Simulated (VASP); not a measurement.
Write the native input for VASP 6.6.1 that does the following.

| Property | Result |
| --- | --- |
| Task | single point |
| Functional | LDA |
| Potentials or basis | VASP PAW LDA potentials, release 64 (Cr_pv) |
| Cutoff | 520 eV |
| k mesh | 22 × 22 × 22 |
| Occupations | gaussian, width 0.05 eV |
| Spin | no spin polarisation |
| Dipole correction | no |
| Further INCAR settings | ALGO = Fast; EDIFF = 1e-06; NBANDS = 12 |

The structure of Cr lies in POSCAR:

```
Cr
1.0
   -1.4034659851      1.4034659851      1.4034659851
    1.4034659851     -1.4034659851      1.4034659851
    1.4034659851      1.4034659851     -1.4034659851
Cr
1
Direct
    0.0000000000      0.0000000000      0.0000000000
```

This cell differs from its parent crystal: volume scaled by 1.020.

One way to write it, as run:

INCAR

```
SYSTEM = Cr
ALGO = Fast
EDIFF = 1E-6
ENCUT = 520
GGA = CA
ISIF = 2
ISMEAR = 0
LASPH = .True.
LCHARG = .True.
LELF = .True.
LREAL = .False.
LVHAR = .True.
LWAVE = .False.
NBANDS = 12
NELM = 80
PREC = Accurate
SIGMA = 0.05
```

KPOINTS

```
k-points
0
Gamma
  22 22 22
  0 0 0
```

Potentials or basis: VASP PAW LDA potentials, release 64 (Cr_pv).

Run with:

```console
$ cat potpaw_LDA.64/Cr_pv/POTCAR > POTCAR
$ mpirun -np 1 vasp_std > vasp.out
```

It gave:

```
Pressure               : -5.6 GPa
Band gap on the k mesh : zero (band 6 reaches 14.05 eV, above the bottom of band 7 at 10.45 eV)
```

Caveat: the run has no spin polarisation.

Wall time 51 s on 1 thread of AMD EPYC 7R43 64-Core Processor (Zen 3) (shared host), peak memory 0.11 GiB.
